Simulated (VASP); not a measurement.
Wanted: the native input for a VASP 6.6.1 run.

| Property | Result |
| --- | --- |
| Task | single point |
| Functional | PBE |
| Dispersion | D3(BJ) |
| Potentials or basis | VASP PAW PBE potentials, release 64 (Se, Zr_sv, H) |
| Cutoff | 400 eV |
| k mesh | 9 × 9 × 1 |
| Occupations | gaussian, width 0.05 eV |
| Spin | collinear spin |
| Starting moments | [0.0, 0.0, 0.0, 1.0] μB |
| Dipole correction | yes |
| Further INCAR settings | ALGO = Normal; EDIFF = 1e-06; NBANDS = 24; NELMDL = -8 |

The structure of ZrHSe2 lies in POSCAR:

```
ZrHSe2
1.0
    3.7545231123      0.0000000000      0.0000000000
   -1.8772615562      3.2515123944      0.0000000000
    0.0000000000      0.0000000000     20.1876597589
Se Zr H
2 1 1
Direct
    0.6666666667      0.3333333333      0.1981408468
    0.3333333333      0.6666666667      0.3560422478
    0.0000000000      0.0000000000      0.2770915473
    0.8333333333      0.6666666667      0.4833477419
```

The input as run:

INCAR

```
SYSTEM = ZrHSe2
ALGO = Normal
DIPOL = 0.5 0.5 0.329
EDIFF = 1E-6
ENCUT = 400
GGA = PE
GGA_COMPAT = .False.
IDIPOL = 3
ISIF = 2
ISMEAR = 0
ISPIN = 2
IVDW = 12
LASPH = .True.
LCHARG = .False.
LDIPOL = .True.
LMAXMIX = 4
LORBIT = 11
LREAL = .False.
LWAVE = .False.
MAGMOM = 0 0 0 1
NBANDS = 24
NELM = 200
NELMDL = -8
PREC = Accurate
SIGMA = 0.05
```

KPOINTS

```
k-points
0
Gamma
  9 9 1
  0 0 0
```

Potentials or basis: VASP PAW PBE potentials, release 64 (Se, Zr_sv, H).

Run with:

```sh
$ cat potpaw_PBE.64/Se/POTCAR potpaw_PBE.64/Zr_sv/POTCAR potpaw_PBE.64/H/POTCAR > POTCAR
$ mpirun -np 1 vasp_std > vasp.out
```

It gave:

The largest force is 0.053 eV/Å. The band gap on the k mesh is 0.40 eV (least direct gap 1.09 eV), the net moment is 1.00 μB per cell and the site moments are Se +0.01; Zr +0.01; H +0.38 μB. The valence electrons inside the program's atomic spheres are Se 3.89; Zr 9.64; H 0.38. The dispersion energy per atom is -0.221 eV.

Wall time 7.6 min on 1 thread of Oxide Virtual Turin-like Processor (shared host), peak memory 0.4 GiB.
